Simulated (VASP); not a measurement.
Wanted: the native input for a VASP 6.6.1 run.

| Property | Result |
| --- | --- |
| Task | single point |
| Functional | r2SCAN |
| Potentials or basis | VASP PAW PBE potentials, release 64 (Si, Ru_pv) |
| Cutoff | 550 eV |
| k mesh | 8 × 8 × 8 |
| Occupations | fermi-dirac, width 0.02 eV |
| Spin | no spin polarisation |
| Dipole correction | no |
| Further INCAR settings | ALGO = Normal; EDIFF = 1e-06; NBANDS = 16 |

Crystal: SiRu.

```
Si Ru
1.0
     2.91249    0.00000    0.00000
     0.00000    2.91249    0.00000
     0.00000    0.00000    2.91249
Si Ru
1 1
Cartesian
  1.4562 1.4562 1.4562
  0.0000 0.0000 0.0000
```

The input as run:

POSCAR

```
SiRu
1.0
    2.9124948224      0.0000000000      0.0000000000
    0.0000000000      2.9124948224      0.0000000000
    0.0000000000      0.0000000000      2.9124948224
Si Ru
1 1
Direct
    0.5000000000      0.5000000000      0.5000000000
    0.0000000000      0.0000000000      0.0000000000
```

INCAR.step1

```
SYSTEM = SiRu
PREC = Accurate ; ENCUT = 550
ISMEAR = -1 ; SIGMA = 0.02
LREAL = .FALSE. ; LASPH = .TRUE.
NELM = 120 ; NBANDS = 16
GGA = PE ; ALGO = Normal
EDIFF = 1E-5 ; LWAVE = .TRUE.
LCHARG = .FALSE. ; GGA_COMPAT = .FALSE.
```

INCAR.step2

```
SYSTEM = SiRu
PREC = Accurate ; ENCUT = 550
EDIFF = 1E-6 ; ISMEAR = -1
SIGMA = 0.02 ; LREAL = .FALSE.
LASPH = .TRUE. ; NELM = 120
ALGO = Normal ; ISIF = 2
LWAVE = .FALSE. ; LCHARG = .FALSE.
METAGGA = R2SCAN ; LMIXTAU = .TRUE.
NBANDS = 16 ; ISTART = 1
GGA_COMPAT = .FALSE.
```

KPOINTS

```
regular mesh
0
G
  8 8 8
  0 0 0
```

Potentials or basis: VASP PAW PBE potentials, release 64 (Si, Ru_pv).

The run is started by

```console
$ cat potpaw_PBE.64/Si/POTCAR potpaw_PBE.64/Ru_pv/POTCAR > POTCAR
$ cp INCAR.step1 INCAR
$ mpirun -np 1 vasp_std > vasp.out
$ cp INCAR.step2 INCAR
$ mpirun -np 1 vasp_std > vasp.out
```

Results of the run:

```
Pressure               : 0.8 GPa
Band gap on the k mesh : zero (bands 9 and 10 overlap by 1.34 eV)
```

Caveat: the PAW data sets were made with another functional, which shifts forces and pressure a little.

Run time: 22 s on 1 thread of Intel(R) Xeon(R) Platinum 8488C (Sapphire Rapids), on a shared host, peak memory 0.15 GiB.
